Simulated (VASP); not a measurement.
Here is a VASP 6.6.1 calculation.

The input INCAR:

```
PREC = Accurate ; ENCUT = 520
EDIFF = 1E-6 ; ISMEAR = 0
SIGMA = 0.1 ; LREAL = False
LASPH = True ; NELM = 100
ALGO = Normal ; ISIF = 2
LWAVE = False ; LCHARG = True
GGA = PS ; LELF = True
LVHAR = True ; NBANDS = 20
```

Contents of KPOINTS:

```
Automatic mesh
0
Gamma
  6 6 2
```

POSCAR

```
Se
1.0
    3.1434027195     -2.0775487305      0.0000000000
    3.1434027195      2.0775487305      0.0000000000
    0.0000000000      0.0000000000      8.4748390342
Se
4
Direct
    0.8500000000      0.1500000000      0.1170000000
    0.6500000000      0.3500000000      0.6170000000
    0.1500000000      0.8500000000      0.8830000000
    0.3500000000      0.6500000000      0.3830000000
```

Potentials or basis: VASP PAW PBE potentials, release 64 (Se).

Launch:

```console
$ cat potpaw_PBE.64/Se/POTCAR > POTCAR
$ mpirun -np 1 vasp_std > vasp.out
```

(1) What does it give for the band gap on the k mesh?

(2) What does it give for the pressure?

Results:

(1) zero (bands 12 and 13 overlap by 1.34 eV).

(2) -5.7 GPa.

Caveat: the k points lie up to 0.37 Å⁻¹ apart, too coarse for converged energies and pressures of a metal; this functional lacks dispersion, which holds the molecules together, so the pressure and a relaxed volume are unreliable; the PAW data sets were made with another functional, which shifts forces and pressure a little.

Time and hardware: a run of the PBEsol single point behind this (4 atoms in its input) needed 35 s (wall time) on one MPI rank of Intel Xeon Platinum 8259CL (Skylake/Cascade Lake). The host was shared, so the time is rough.
